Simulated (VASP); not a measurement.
ZnSe, 2 atoms in the cell. Symmetry: F-43m, No. 216, cubic system. The conventional cell has a = 5.641 Å, b = 5.641 Å, c = 5.641 Å, α = 90.00°, β = 90.00°, γ = 90.00°. Zn (site symmetry -43m) has 4 Se at 2.44 Å within 3.2 Å. Within 3.2 Å of Se (site symmetry -43m) lie 4 Zn at 2.44 Å. 

| Item | Value |
| --- | --- |
| Program | VASP 6.6.1 |
| Task | single point |
| Functional | r2SCAN |
| Dispersion | rVV10 |
| Potentials or basis | VASP PAW PBE potentials, release 64 (Zn, Se) |
| Cutoff | 550 eV |
| k mesh | 8 × 8 × 8 |
| Occupations | gaussian, width 0.02 eV |
| Spin | no spin polarisation |
| Dipole correction | no |
| Further INCAR settings | ALGO = Normal; EDIFF = 1e-06; NBANDS = 16 |

Potentials or basis: VASP PAW PBE potentials, release 64 (Zn, Se).

The run is started by

```bash
$ cat potpaw_PBE.64/Zn/POTCAR potpaw_PBE.64/Se/POTCAR > POTCAR
$ cp INCAR.step1 INCAR
$ mpirun -np 1 vasp_std > vasp.out
$ cp INCAR.step2 INCAR
$ mpirun -np 1 vasp_std > vasp.out
```

Hardware: 1 thread of Intel(R) Xeon(R) Processor (Emerald Rapids), on a shared host.

**Question.** How long does it take, and how much memory?

**Answer.** Run time: 3.3 min on 1 thread of Intel(R) Xeon(R) Processor (Emerald Rapids), on a shared host, peak memory 0.32 GiB. Counts: k points 29.
